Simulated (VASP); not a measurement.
**CuI: single point with HSE06**

CuI:

```
Cu I
1.0
     0.01768    3.01465    3.01465
     3.01465    0.01768    3.01465
     3.01465    3.01465    0.01768
Cu I
1 1
Direct
  0.00069 0.00069 0.00069
  0.24931 0.24931 0.24931
```

This cell differs from its parent crystal: epitaxial 111 strain -0.5%.

```json
{
  "Program": "VASP 6.6.1",
  "Task": "single point",
  "Functional": "HSE06",
  "Potentials or basis": "VASP PAW PBE potentials, release 64 (Cu, I)",
  "Cutoff": "520 eV",
  "k mesh": "6 × 6 × 6",
  "Occupations": "gaussian, width 0.01 eV",
  "Spin": "no spin polarisation"
}
```

```yaml
Pressure: 1.4 GPa
Band_gap_on_the_k_mesh: 2.62 eV
```

Stress tensor (GPa, compression positive):
```
 1.42 -0.12 -0.12
-0.12  1.42 -0.12
-0.12 -0.12  1.42
```

Levels at points of the mesh, in eV from the valence-band top:
| k point | band 7 | band 8 | band 9 | band 10 | band 11 | band 12 |
| --- | --- | --- | --- | --- | --- | --- |
| (0.00, 0.00, 0.00) | -0.02 | 0.00 | 0.00 | 2.62 | 6.18 | 6.29 |
| (0.50, 0.00, 0.00) | -2.52 | -0.90 | -0.87 | 3.56 | 6.74 | 6.76 |
| (0.50, 0.50, 0.00) | -2.40 | -2.05 | -2.03 | 3.80 | 4.22 | 11.03 |
| (0.50, 0.50, 0.50) | -2.53 | -0.87 | -0.87 | 3.64 | 6.81 | 6.81 |

Run time: 32 min on 2 MPI ranks on Intel(R) Xeon(R) Platinum 8375C CPU @ 2.90GHz (Ice Lake), with other jobs on the host, peak memory 0.31 GiB a rank.

Caveat: the cell differs from its parent crystal (epitaxial 111 strain -0.5%); the PAW data sets were made with another functional, which shifts forces and pressure a little; spin-orbit coupling is left out, which moves the levels of the heavy elements.
